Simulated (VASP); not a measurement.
# LiF (Fm-3m) in VASP: elastic constants with LDA

Aim: the elastic constants of LiF with LDA.

Program: VASP 6.6.1. These are calculated values, not measurements. Logs are shortened: lines on timing, memory, paths and dates and some standing lists are left out, and cuts for length are marked.

## 1. The cell of the first run

It takes space group Fm-3m (No. 225, cubic). Conventional cell: a = 3.909 Å, b = 3.909 Å, c = 3.909 Å, α = 90.00°, β = 90.00°, γ = 90.00°. Li (site symmetry m-3m) has 6 F at 1.95 Å within 2.6 Å. F (site symmetry m-3m) has 6 Li at 1.95 Å within 2.6 Å.

## 2. Elastic constants, LDA

INCAR reads:

```
PREC = Accurate
ENCUT = 600
EDIFF = 1E-8
ISMEAR = 0
SIGMA = 0.01
LREAL = False
LASPH = True
NELM = 100
ALGO = Normal
ISIF = 3
LWAVE = False
LCHARG = False
IBRION = 6
NFREE = 2
POTIM = 0.015
NSW = 1
```

KPOINTS reads:

```
regular mesh
0
Gamma
  10 10 10
```

POSCAR reads:

```
LiF
1.0
    1.9544648837      1.9544648837      0.0000000000
   -1.9544648837      1.9544648837      0.0000000000
    0.0000000000      1.9544648837      1.9544648837
Li F
1 1
Direct
    0.0000000000      0.0000000000      0.0000000000
    0.5000000000      0.5000000000      0.0000000000
```

Potentials or basis: VASP PAW LDA potentials, release 64 (Li_sv, F).

Command:

```console
$ cat potpaw_LDA.64/Li_sv/POTCAR potpaw_LDA.64/F/POTCAR > POTCAR
$ mpirun -np 1 vasp_std > vasp.out
```

OUTCAR:

```text
PREC = Accurate
   ENCUT = 600
   EDIFF = 1E-8
   ISMEAR = 0
   LREAL = False
   LASPH = True
   NELM = 100
   ISIF = 3
   IBRION = 6
   NFREE = 2
   POTIM = 0.015
   NSW = 1

 ion  position               nearest neighbor table
   1  0.000  0.000  0.000-   2 1.95   2 1.95   2 1.95   2 1.95   2 1.95   2 1.95
   2  0.500  0.500  0.000-   1 1.95   1 1.95   1 1.95   1 1.95   1 1.95   1 1.95

  LATTYP: Found a face centered cubic cell.
 ALAT       =     3.9089297674

  Lattice vectors:

 A1 = (   0.0000000000,   1.9544648837,   1.9544648837)
 A2 = (   1.9544648837,   0.0000000000,   1.9544648837)
 A3 = (   1.9544648837,   1.9544648837,   0.0000000000)

Analysis of symmetry for initial positions (statically):
=====================================================================
 Subroutine PRICEL returns:
 Original cell was already a primitive cell.

 Routine SETGRP: Setting up the symmetry group for a
 face centered cubic supercell.

 Subroutine GETGRP returns: Found 48 space group operations
 (whereof 48 operations were pure point group operations)
 out of a pool of 48 trial point group operations.

The static configuration has the point symmetry O_h .

Analysis of symmetry for dynamics (positions and initial velocities):
=====================================================================
 Subroutine PRICEL returns:
 Original cell was already a primitive cell.

 Routine SETGRP: Setting up the symmetry group for a
 face centered cubic supercell.

 Subroutine GETGRP returns: Found 48 space group operations
 (whereof 48 operations were pure point group operations)
 out of a pool of 48 trial point group operations.

The dynamic configuration has the point symmetry O_h .

 Subroutine INISYM returns: Found 48 space group operations
 (whereof 48 operations are pure point group operations),
 and found     1 'primitive' translations

----------------------------------------------------------------------------------------

                                     Primitive cell

  volume of cell :      14.9318

  direct lattice vectors                    reciprocal lattice vectors
     1.954464884  1.954464884  0.000000000     0.255824499  0.255824499 -0.255824499
    -1.954464884  1.954464884  0.000000000    -0.255824499  0.255824499 -0.255824499
     0.000000000  1.954464884  1.954464884     0.000000000  0.000000000  0.511648998

  length of vectors
     2.764030746  2.764030746  2.764030746     0.443101030  0.443101030  0.511648998

  position of ions in fractional coordinates (direct lattice)
     0.000000000  0.000000000  0.000000000
     0.500000000  0.500000000  0.000000000

  ion indices of the primitive-cell ions
   primitive index   ion index
                 1           1
                 2           2

----------------------------------------------------------------------------------------

 KPOINTS: regular mesh

Automatic generation of k-mesh.
 Grid dimensions read from file:
 generate k-points for:   10   10   10

 Generating k-lattice:

  Cartesian coordinates                     Fractional coordinates (reciprocal lattice)
     0.025582450  0.025582450 -0.025582450     0.100000000  0.000000000  0.000000000
    -0.025582450  0.025582450 -0.025582450     0.000000000  0.100000000  0.000000000
     0.000000000  0.000000000  0.051164900     0.000000000  0.000000000  0.100000000

  Length of vectors
     0.044310103  0.044310103  0.051164900

[... 106 lines left out ...]

  FORCE on cell =-STRESS in cart. coord.  units (eV):
  Direction    XX          YY          ZZ          XY          YZ          ZX
  --------------------------------------------------------------------------------------
  -------------------------------------------------------------------------------------
  Total       -0.0557181     -0.0557181     -0.0557181     -0.0000000      0.0000000     -0.0000000
  in kB       -5.9785162     -5.9785162     -5.9785162     -0.0000000      0.0000000     -0.0000000
  external PRESSURE =      -5.9785162 kB  Pullay stress =       0.0000000 kB
[... 89 lines left out ...]
  FREE ENERGIE OF THE ION-ELECTRON SYSTEM (eV)
  ---------------------------------------------------
  free  energy   TOTEN  =       -10.5013599090 eV

  energy  without entropy=      -10.5013599090  energy(sigma->0) =      -10.50135991

[... ionic steps 4 to 14 ...]

--------------------------------------- Ionic step       15  -------------------------------------------

 number of electron      10.0000005 magnetization

------------------------ aborting loop because EDIFF is reached ----------------------------------------
[... 67 lines left out ...]
--------------------------------------- Ionic step       17  -------------------------------------------

 number of electron      10.0000003 magnetization

 Free energy of the ion-electron system (eV)
  ---------------------------------------------------
  ext. energy  EPLUGINS =         0.00000000
  ---------------------------------------------------
  free energy    TOTEN  =       -10.50200801 eV

  energy without entropy =      -10.50200801  energy(sigma->0) =      -10.50200801

 E-fermi :  -0.5963     XC(G=0): -11.1257

 val. band max:       -0.7131693907   @ k =   0.0000   0.0000   0.0000
 cond. band min:       8.9751380160   @ k =   0.0000   0.0000   0.0000
 fundamental gap:      9.6883074067
 Fermi energy:        -0.5962579785

 k-point     1 :       0.0000    0.0000    0.0000
  band No.  band energies     occupation
      1     -40.3015      2.00000
      2     -20.5415      2.00000
      3      -0.7136      2.00000
      4      -0.7132      2.00000
      5      -0.7132      2.00000
      6       8.9751      0.00000
      7      23.8654      0.00000
      8      23.8654      0.00000
      9      23.9205      0.00000
[... 265 lines left out ...]
 k-point    24 :       0.4000    0.3000    0.0000
  band No.  band energies     occupation
      1     -40.1792      2.00000
      2     -19.7773      2.00000
      3      -3.4440      2.00000
      4      -2.5633      2.00000
      5      -1.4442      2.00000
      6      13.1419      0.00000
      7      14.8573      0.00000
      8      18.8009      0.00000
      9      19.1829      0.00000

 [... further k-points ...]

------------------------ aborting loop because EDIFF is reached ----------------------------------------

  FORCE on cell =-STRESS in cart. coord.  units (eV):
  Direction    XX          YY          ZZ          XY          YZ          ZX
  --------------------------------------------------------------------------------------
  -------------------------------------------------------------------------------------
  Total       -0.0513646     -0.0555795     -0.0555795      0.0000000      0.0000000      0.0000000
  in kB       -5.5113873     -5.9636389     -5.9636389      0.0000000      0.0000000      0.0000000
  external PRESSURE =      -5.8128884 kB  Pullay stress =       0.0000000 kB
[... 17 lines left out ...]
  FREE ENERGIE OF THE ION-ELECTRON SYSTEM (eV)
  ---------------------------------------------------
  free  energy   TOTEN  =       -10.5020080125 eV

  energy  without entropy=      -10.5020080125  energy(sigma->0) =      -10.50200801

 INTERNAL STRAIN TENSORS FROM STRAINED CELLS
 ============================================

 INTERNAL STRAIN TENSOR FOR ION    1 for displacements in x,y,z  (eV/Angst):
          X           Y           Z          XY          YZ          ZX
  --------------------------------------------------------------------------------
  x     0.00000    -0.00000    -0.00000     0.00000     0.00000     0.00000
  y    -0.00000     0.00000     0.00000    -0.00000     0.00000    -0.00000
  z     0.00000     0.00000     0.00000     0.00000     0.00000     0.00000

 INTERNAL STRAIN TENSORS FROM DISPLACED ATOMS
 ============================================

 INTERNAL STRAIN TENSOR FOR ION    1 for displacements in x,y,z  (eV/Angst):
          X           Y           Z          XY          YZ          ZX
  --------------------------------------------------------------------------------
  x     0.00000     0.00000     0.00000     0.00000     0.00000     0.00000
  y     0.00000     0.00000     0.00000     0.00000     0.00000     0.00000
  z     0.00000     0.00000     0.00000     0.00000     0.00000     0.00000

 INTERNAL STRAIN TENSOR FOR ION    2 for displacements in x,y,z  (eV/Angst):
          X           Y           Z          XY          YZ          ZX
  --------------------------------------------------------------------------------
  x     0.00000     0.00000     0.00000     0.00000     0.00000     0.00000
  y     0.00000     0.00000     0.00000     0.00000     0.00000     0.00000
  z     0.00000     0.00000     0.00000     0.00000     0.00000     0.00000

 Eigenvectors and eigenvalues of the dynamical matrix
 ----------------------------------------------------

   1 f  =   10.320428 THz    64.845164 2PiTHz  344.252436 cm-1    42.681843 meV
             X         Y         Z           dx          dy          dz
      0.000000  0.000000  0.000000    -0.854349    0.000000    0.000000
      0.000000  1.954465  0.000000     0.519700   -0.000000    0.000000
[... 21 lines left out ...]
   6 f/i=    0.006463 THz     0.040608 2PiTHz    0.215582 cm-1     0.026729 meV
             X         Y         Z           dx          dy          dz
      0.000000  0.000000  0.000000    -0.000000    0.519700    0.000000
      0.000000  1.954465  0.000000     0.000000    0.854349    0.000000

--------------------------------------------------------------------------------------------------------

 ELASTIC MODULI CONTR FROM IONIC RELAXATION (kBar)
 Direction    XX          YY          ZZ          XY          YZ          ZX
 --------------------------------------------------------------------------------
 XX           0.0000      0.0000      0.0000      0.0000      0.0000      0.0000
 YY           0.0000      0.0000      0.0000      0.0000      0.0000      0.0000
 ZZ           0.0000      0.0000      0.0000      0.0000      0.0000      0.0000
 XY           0.0000      0.0000      0.0000      0.0000      0.0000      0.0000
 YZ           0.0000      0.0000      0.0000      0.0000      0.0000      0.0000
 ZX           0.0000      0.0000      0.0000      0.0000      0.0000      0.0000
 --------------------------------------------------------------------------------

 TOTAL ELASTIC MODULI (kBar)
 Direction    XX          YY          ZZ          XY          YZ          ZX
 --------------------------------------------------------------------------------
 XX        1561.2420    484.0680    484.0680      0.0000      0.0000      0.0000
 YY         484.0680   1561.2420    484.0680      0.0000      0.0000     -0.0000
 ZZ         484.0680    484.0680   1561.2420      0.0000      0.0000      0.0000
 XY           0.0000      0.0000      0.0000    676.5752      0.0000      0.0000
 YZ           0.0000      0.0000      0.0000      0.0000    676.5752      0.0000
 ZX           0.0000     -0.0000      0.0000      0.0000      0.0000    676.5752
 --------------------------------------------------------------------------------
```

It took 5.4 min on 1 thread of Intel Xeon 8259CL, shared host; peak memory 0.2 GiB.

What came out:

```
Elastic constants C11, C12, C44                         : 156, 48, 68 GPa
Voigt bulk modulus                                      : 84 GPa
Highest phonon frequency at Γ, LO-TO splitting left out : 344 cm⁻¹
```

Phonon frequencies in cm⁻¹ (negative: imaginary):
```
              q point        frequencies
(0.000, 0.000, 0.000)  0 0 0 344 344 344
```

Elastic tensor in Voigt notation (GPa, in the Cartesian axes of the cell as first typed):
```
156  48  48   0   0   0
 48 156  48   0   0   0
 48  48 156   0   0   0
  0   0   0  68   0   0
  0   0   0   0  68   0
  0   0   0   0   0  68
```

Clamped-ion elastic tensor (GPa):
```
156  48  48   0   0   0
 48 156  48   0   0   0
 48  48 156   0   0   0
  0   0   0  68   0   0
  0   0   0   0  68   0
  0   0   0   0   0  68
```

Pressure term: the cell is under a tension of 0.60 GPa (a pressure of −0.60 GPa), the mean of the first three numbers on the first "in kB" line of OUTCAR. VASP's IBRION = 6 tables leave the pressure out of the nine constants of the upper-left block (C11, C12, …, C33). This is a convention, and it matters only for a stressed cell: the moduli and the test of stability need the slopes of stress against strain, which include it. So 0.60 GPa was taken from those nine, and the others, such as C44, are unchanged. The table in the OUTCAR excerpt is as VASP printed it.

Caveat: the cutoff is under 1.25 times the usual one of these potentials, so pressure, stress and relaxed cells hold a basis-set (Pulay) error.
